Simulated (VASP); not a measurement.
# MgO (P4mm) in VASP: a series of runs, part 2 of 2

VASP 6.6.1. Earlier steps stand in the parts before.

**4. Single point, r2SCAN (atom 5 (O) moved -0.100 Å towards its neighbour atom 1 (Mg) at 2.102 Å)**

File POSCAR:

```
MgO
1.0
    4.2042173703      0.0000000000      0.0000000000
    0.0000000000     -4.2042173703      0.0000000000
    0.0000000000      0.0000000000     -4.2042173703
Mg O
4 4
Direct
    0.0000000000      0.0000000000      0.0000000000
    0.5000000000      0.5000000000      0.0000000000
    0.5000000000      0.0000000000      0.5000000000
    0.0000000000      0.5000000000      0.5000000000
    0.5237856398      0.0000000000      0.0000000000
    0.0000000000      0.5000000000      0.0000000000
    0.0000000000      0.0000000000      0.5000000000
    0.5000000000      0.5000000000      0.5000000000
```

File INCAR.step1:

```
SYSTEM = MgO
PREC = Accurate
ENCUT = 520
ISMEAR = 0
SIGMA = 0.05
LREAL = .False.
LASPH = .True.
NELM = 100
NBANDS = 26
GGA = PE
ALGO = Normal
EDIFF = 1E-4
LWAVE = .True.
LCHARG = .False.
```

File INCAR.step2:

```
SYSTEM = MgO
PREC = Accurate
ENCUT = 520
EDIFF = 1E-6
ISMEAR = 0
SIGMA = 0.05
LREAL = .False.
LASPH = .True.
NELM = 100
ALGO = Normal
ISIF = 2
LWAVE = .False.
LCHARG = .False.
METAGGA = R2SCAN
LMIXTAU = .True.
NBANDS = 26
ISTART = 1
```

File KPOINTS:

```
regular mesh
0
Gamma
  6 6 6
  0 0 0
```

Launch:

```bash
cat potpaw_PBE.64/Mg/POTCAR potpaw_PBE.64/O/POTCAR > POTCAR
cp INCAR.step1 INCAR
mpirun -np 1 vasp_std > vasp.out
cp INCAR.step2 INCAR
mpirun -np 1 vasp_std > vasp.out
```

It took 2.2 min on 1 thread of AMD EPYC 9R45 (Zen 5), shared host; peak memory 0.19 GiB.

Results (log left out):

| Quantity | Value |
| --- | --- |
| Free energy | -64.5870 eV |
| Pressure | -0.8 GPa |
| Largest force | 1.193 eV/Å |
| Band gap on the k mesh | 5.64 eV |

Forces in eV/Å, atoms in the order of the input:
```
Mg   0.308  0.000  0.000
Mg   0.167  0.000  0.000
Mg   0.167  0.000  0.000
Mg  -0.033  0.000  0.000
O   -1.193  0.000  0.000
O    0.319  0.000  0.000
O    0.319  0.000  0.000
O   -0.054  0.000  0.000
```

Stress tensor (GPa, compression positive):
```
-0.28  0.00  0.00
 0.00 -1.13  0.00
 0.00  0.00 -1.13
```

Levels at points of the mesh, in eV from the valence-band top:
| k point | band 12 | band 13 | band 14 | band 15 | band 16 | band 17 | band 18 | band 19 | band 20 | band 21 |
| --- | --- | --- | --- | --- | --- | --- | --- | --- | --- | --- |
| (0.00, 0.00, 0.00) | -1.37 | -1.37 | -0.01 | 0.00 | 0.00 | 5.64 | 10.03 | 10.03 | 10.03 | 11.06 |
| (0.50, 0.00, 0.00) | -1.79 | -0.81 | -0.81 | -0.70 | -0.70 | 8.91 | 9.18 | 12.13 | 12.14 | 12.43 |
| (0.00, 0.50, 0.00) | -1.77 | -0.76 | -0.75 | -0.75 | -0.74 | 9.01 | 9.05 | 11.92 | 12.13 | 12.57 |
| (0.50, 0.50, 0.00) | -1.87 | -0.74 | -0.68 | -0.67 | -0.62 | 10.15 | 10.25 | 10.74 | 10.78 | 12.45 |
| (0.00, 0.50, 0.50) | -2.01 | -0.68 | -0.68 | -0.67 | -0.67 | 10.38 | 10.48 | 10.48 | 10.50 | 12.80 |
| (0.50, 0.50, 0.50) | -0.68 | -0.68 | -0.68 | -0.67 | -0.67 | 8.77 | 8.83 | 8.83 | 8.83 | 13.82 |

Caveat: the cell differs from its parent crystal (atom 5 (O) moved -0.100 Å towards its neighbour atom 1 (Mg) at 2.102 Å); the PAW data sets were made with another functional, which shifts forces and pressure a little.

**5. Single point, r2SCAN (atom 5 (O) moved +0.050 Å towards its neighbour atom 1 (Mg) at 2.102 Å)**

POSCAR, as its differences from that of step 4:

```diff
@@ -12,3 +12,3 @@
     0.0000000000      0.5000000000      0.5000000000
-    0.5237856398      0.0000000000      0.0000000000
+    0.4881071801      0.0000000000      0.0000000000
     0.0000000000      0.5000000000      0.0000000000
```

File INCAR.step1:

```
PREC     = Accurate       # precision mode
ENCUT    = 520            # plane-wave cutoff, eV
ISMEAR   = 0              # smearing method
SIGMA    = 0.05           # smearing width, eV
LREAL    = F              # projectors in reciprocal space
LASPH    = T              # aspherical terms in the spheres
NELM     = 100            # most SCF steps
NBANDS   = 26             # bands
GGA      = PE             # functional
ALGO     = Normal         # electronic algorithm
EDIFF    = 1E-4           # SCF threshold, eV
LWAVE    = T              # write WAVECAR
LCHARG   = F              # write CHGCAR
```

File INCAR.step2:

```
PREC     = Accurate       # precision mode
ENCUT    = 520            # plane-wave cutoff, eV
EDIFF    = 1E-7           # SCF threshold, eV
ISMEAR   = 0              # smearing method
SIGMA    = 0.05           # smearing width, eV
LREAL    = F              # projectors in reciprocal space
LASPH    = T              # aspherical terms in the spheres
NELM     = 100            # most SCF steps
ALGO     = Normal         # electronic algorithm
ISIF     = 2              # what is computed and relaxed
LWAVE    = F              # write WAVECAR
LCHARG   = F              # write CHGCAR
METAGGA  = R2SCAN         # meta-GGA
LMIXTAU  = T            
NBANDS   = 26             # bands
ISTART   = 1
```

File KPOINTS:

```
regular mesh
0
Gamma
  6 6 6
```

Launch:

```bash
cat potpaw_PBE.64/Mg/POTCAR potpaw_PBE.64/O/POTCAR > POTCAR
cp INCAR.step1 INCAR
mpirun -np 1 vasp_std > vasp.out
cp INCAR.step2 INCAR
mpirun -np 1 vasp_std > vasp.out
```

Wall time 2.2 min (1 thread of AMD EPYC 9R45 (Zen 5), shared host); peak memory 0.19 GiB.

Results (log left out):

- Free energy: -64.6312 eV
- Pressure: -1.1 GPa
- Largest force: 0.584 eV/Å
- Band gap on the k mesh: 5.66 eV

Forces on the atoms (eV/Å):
```
Mg  -0.137  0.000  0.000
Mg  -0.084  0.000  0.000
Mg  -0.084  0.000  0.000
Mg   0.015  0.000  0.000
O    0.584  0.000  0.000
O   -0.160  0.000  0.000
O   -0.160  0.000  0.000
O    0.026  0.000  0.000
```

Stress tensor (GPa, compression positive):
```
-0.95  0.00  0.00
 0.00 -1.16  0.00
 0.00  0.00 -1.16
```

Levels at points of the mesh, in eV from the valence-band top:
```csv
k point,band 12,band 13,band 14,band 15,band 16,band 17,band 18,band 19,band 20,band 21
"(0.00, 0.00, 0.00)",-1.38,-1.38,0.00,0.00,0.00,5.66,10.04,10.04,10.04,11.11
"(0.50, 0.00, 0.00)",-1.79,-0.78,-0.78,-0.73,-0.73,9.00,9.13,12.14,12.14,12.58
"(0.00, 0.50, 0.00)",-1.78,-0.76,-0.75,-0.75,-0.75,9.05,9.06,12.07,12.14,12.69
"(0.50, 0.50, 0.00)",-1.94,-0.71,-0.68,-0.67,-0.65,10.33,10.38,10.62,10.65,12.66
"(0.00, 0.50, 0.50)",-2.02,-0.68,-0.68,-0.68,-0.68,10.47,10.50,10.50,10.50,12.85
"(0.50, 0.50, 0.50)",-0.68,-0.68,-0.68,-0.68,-0.68,8.82,8.83,8.83,8.83,13.86
```

Caveat: the cell differs from its parent crystal (atom 5 (O) moved +0.050 Å towards its neighbour atom 1 (Mg) at 2.102 Å); the PAW data sets were made with another functional, which shifts forces and pressure a little.

**6. Single point, r2SCAN (atom 5 (O) moved +0.175 Å towards its neighbour atom 1 (Mg) at 2.102 Å)**

POSCAR, as its differences from that of step 5:

```diff
@@ -12,3 +12,3 @@
     0.0000000000      0.5000000000      0.5000000000
-    0.4881071801      0.0000000000      0.0000000000
+    0.4583751304      0.0000000000      0.0000000000
     0.0000000000      0.5000000000      0.0000000000
```

File INCAR.step1:

```
SYSTEM = MgO
  ALGO = Normal
  EDIFF = 1E-4
  ENCUT = 520
  GGA = PE
  ISMEAR = 0
  LASPH = .True.
  LCHARG = .False.
  LREAL = .False.
  LWAVE = .True.
  NBANDS = 26
  NELM = 80
  PREC = Accurate
  SIGMA = 0.05
```

File INCAR.step2:

```
SYSTEM = MgO
  ALGO = Normal
  EDIFF = 1E-6
  ENCUT = 520
  ISIF = 2
  ISMEAR = 0
  ISTART = 1
  LASPH = .True.
  LCHARG = .True.
  LELF = .True.
  LMIXTAU = .True.
  LREAL = .False.
  LVHAR = .True.
  LWAVE = .False.
  METAGGA = R2SCAN
  NBANDS = 26
  NELM = 80
  PREC = Accurate
  SIGMA = 0.05
```

File KPOINTS:

```
k-points
0
Gamma
  6 6 6
  0 0 0
```

Potentials or basis: VASP PAW PBE potentials, release 64 (Mg, O).

Launch:

```bash
cat potpaw_PBE.64/Mg/POTCAR potpaw_PBE.64/O/POTCAR > POTCAR
cp INCAR.step1 INCAR
mpirun -np 1 vasp_std > vasp.out
cp INCAR.step2 INCAR
mpirun -np 1 vasp_std > vasp.out
```

Run time: 2 min. Hardware: 1 thread of AMD EPYC 9R45 (Zen 5), shared host; peak memory 0.19 GiB.

Results (log left out):

```
Free energy            : -64.4597 eV
Pressure               : -0.2 GPa
Largest force          : 2.233 eV/Å
Band gap on the k mesh : 5.60 eV
```

Forces on the atoms (eV/Å):
```
Mg  -0.679  0.000  0.000
Mg  -0.293  0.000  0.000
Mg  -0.293  0.000  0.000
Mg   0.056  0.000  0.000
O    2.233  0.000  0.000
O   -0.558  0.000  0.000
O   -0.558  0.000  0.000
O    0.092  0.000  0.000
```

Stress tensor (GPa, compression positive):
```
 1.55  0.00  0.00
 0.00 -1.07  0.00
 0.00  0.00 -1.07
```

Levels at points of the mesh, in eV from the valence-band top:
| k point | band 13 | band 14 | band 15 | band 16 | band 17 | band 18 | band 19 | band 20 |
| --- | --- | --- | --- | --- | --- | --- | --- | --- |
| (0.00, 0.00, 0.00) | -1.36 | -0.03 | 0.00 | 0.00 | 5.60 | 10.01 | 10.01 | 10.03 |
| (0.50, 0.00, 0.00) | -0.85 | -0.85 | -0.65 | -0.65 | 8.76 | 9.24 | 12.13 | 12.14 |
| (0.00, 0.50, 0.00) | -0.77 | -0.75 | -0.75 | -0.72 | 8.88 | 9.00 | 11.64 | 12.12 |
| (0.50, 0.50, 0.00) | -0.78 | -0.69 | -0.64 | -0.59 | 9.84 | 10.06 | 10.91 | 10.94 |
| (0.00, 0.50, 0.50) | -0.68 | -0.67 | -0.65 | -0.65 | 10.14 | 10.43 | 10.43 | 10.49 |
| (0.50, 0.50, 0.50) | -0.68 | -0.68 | -0.65 | -0.65 | 8.64 | 8.82 | 8.83 | 8.83 |

Caveat: the cell differs from its parent crystal (atom 5 (O) moved +0.175 Å towards its neighbour atom 1 (Mg) at 2.102 Å); the PAW data sets were made with another functional, which shifts forces and pressure a little.

**7. Summary**

```csv
cell,gap on the mesh (eV),pressure (GPa),largest force (eV/Å)
"as given, atomic positions A",5.59,0.1,2.63
"as given, atomic positions B",5.62,-0.5,1.86
"as given, atomic positions C",5.64,-0.8,1.19
"as given, atomic positions D",5.66,-1.1,0.58
"as given, atomic positions E",5.60,-0.2,2.23
```

Alike in all rows: task single point; level r2SCAN; potentials or basis VASP PAW PBE potentials, release 64 (Mg, O); no spin polarisation; k mesh 6 × 6 × 6; cutoff (eV) 520; smearing gaussian 0.05 eV.

Caveats: the PAW data sets were made with another functional, which shifts forces and pressure a little.

Absolute energies hang on the potentials; compare differences alone.
